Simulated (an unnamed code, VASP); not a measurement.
One calculation of Ga4TeO, two programs

```
Ga Te O
1.0
     5.17351    0.00000    0.00000
    -2.58676    4.48039    0.00000
     0.00000    0.00000    5.05948
Ga Te O
4 1 1
Cartesian
  0.0000 2.9869 1.2778
  0.0000 2.9869 3.7817
  2.5868 1.4935 3.7817
  2.5868 1.4935 1.2778
  0.0000 0.0000 0.0000
  0.0000 0.0000 2.5297
```

Alike in both runs: functional PBE; k mesh 6 × 6 × 4; occupations gaussian, width 0.1 eV; no spin polarisation.

The unnamed code relaxed the structure, and its values are those at the end. VASP's run is a single point on that final structure, the one shown.

```csv
,VASP,unnamed code
version,VASP 6.6.1,unnamed code
potentials or method,"VASP PAW PBE potentials, release 64 (Ga_d, Te, O)","scalar-relativistic, plane waves, PAW"
plane-wave cutoff (eV),520,420
valence electrons in the cell,64,74
```

|  | VASP | unnamed code | unnamed code less VASP |
| --- | --- | --- | --- |
| gap on the k mesh at the Fermi level (eV) | none | none | - |
| pressure (GPa) | -0.2 | -0.2 | -0.01 |
| rms of the force components (eV/Å) | 0.013 | 0.014 | +0.0005 |

A gap of «none» marks a metal or a gap that the smearing closes. VASP's potentials hold 64 valence electrons a cell and the unnamed code's 74, so a difference there can come from the potentials and not from the codes.

Spin-orbit coupling is off throughout.

How long it took:

|  | unnamed code | VASP |
| --- | --- | --- |
| wall time | 71 s | not given |
| run on | 1 thread | 1 core |
| processor | Arm Neoverse V1 | virtual AMD Turin |
| launch command | `dft run input.yaml --threads 1 --pin off --max-ram 2560MiB --backend cpu --events-out ev --progress --plain --runs-dir out` | `mpirun -np 1 vasp_std > vasp.out` |

Each run was timed once on a shared host, so it is rough. The unnamed code's time covers its whole relaxation, of 7 steps. The unnamed code was a development build.
